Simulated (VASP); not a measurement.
Here is a VASP 6.6.1 calculation.

The input INCAR:

```
SYSTEM = SnB17N18
ALGO = Normal
EDIFF = 1E-6
ENCUT = 520
GGA = PE
GGA_COMPAT = .FALSE.
ISIF = 2
ISMEAR = -1
LASPH = .TRUE.
LCHARG = .FALSE.
LREAL = Auto
LWAVE = .FALSE.
NBANDS = 102
NELECT = 154.0
NELM = 120
PREC = Accurate
SIGMA = 0.01
```

The input KPOINTS:

```
Automatic mesh
0
Gamma
  1 1 1
  0.25 0.25 0.25
```

The input POSCAR:

```
SnB17N18
1.0
    7.4650312844      0.0000000000      0.0000000000
   -3.7325156422      6.4649067324      0.0000000000
    0.0000000000      0.0000000000      6.4954828762
B N Sn
17 18 1
Direct
    0.1051970805      0.2094796168      0.2430496699
    0.2230708045      0.1188313270      0.7965551227
    0.1068240663      0.5439444382      0.2421240147
    0.2221477782      0.4594939481      0.7647030159
    0.1062198034      0.8754917629      0.2484729849
    0.2292874861      0.7909747431      0.8079791786
    0.4360266110      0.2028446522      0.2358506818
    0.5626932974      0.1187125934      0.7996128455
    0.4360521499      0.5464072575      0.2326850992
    0.4387161299      0.8753307850      0.2481975379
    0.5589047531      0.7945172368      0.7439812528
    0.7737117226      0.2095060222      0.2433489530
    0.8942888742      0.1216567054      0.7572330242
    0.7800725152      0.5467152320      0.2319113455
    0.9053010909      0.4596450514      0.7671360687
    0.7733414374      0.8771340192      0.2374510732
    0.9026681678      0.7948994757      0.7455455194
    0.1175638637      0.2342880637      0.7631181363
    0.2164782010      0.0987203409      0.2495313597
    0.1190368363      0.5683780477      0.8187296942
    0.2168022892      0.4322378959      0.2392934317
    0.1159335725      0.9001580268      0.8031418390
    0.2170097377      0.7656970917      0.2560808057
    0.4432231369      0.2197739176      0.8145639238
    0.5505599828      0.0985691354      0.2493313909
    0.4266837569      0.5842360133      0.6921510445
    0.5505083954      0.4322315907      0.2516012121
    0.4524515486      0.8999193495      0.8027275394
    0.5503554866      0.7657502240      0.2355585817
    0.7843179141      0.2342763353      0.7668922437
    0.8836115220      0.0989043725      0.2444033130
    0.8261827535      0.5848728741      0.6970594727
    0.8837876809      0.4321789158      0.2390033979
    0.7833221666      0.8991358600      0.7379785211
    0.8839762327      0.7659939434      0.2353301714
    0.5476404320      0.4253733444      0.5902230290
```

Potentials or basis: VASP PAW PBE potentials, release 64 (B, N, Sn_d).

Launch:

```sh
$ cat potpaw_PBE.64/B/POTCAR potpaw_PBE.64/N/POTCAR potpaw_PBE.64/Sn_d/POTCAR > POTCAR
$ mpirun -np 1 vasp_std > vasp.out
```

(1) Estimate the largest force.

## Answers

(1) 0.265 eV/Å.

Caveat: the cell carries a net charge on a neutralising background, which shifts energy and pressure.

Time and hardware: the PBE single point behind this (36 atoms in its input) took 12 min of wall time on one MPI rank of Intel Xeon 8259CL. The host was shared with other jobs.
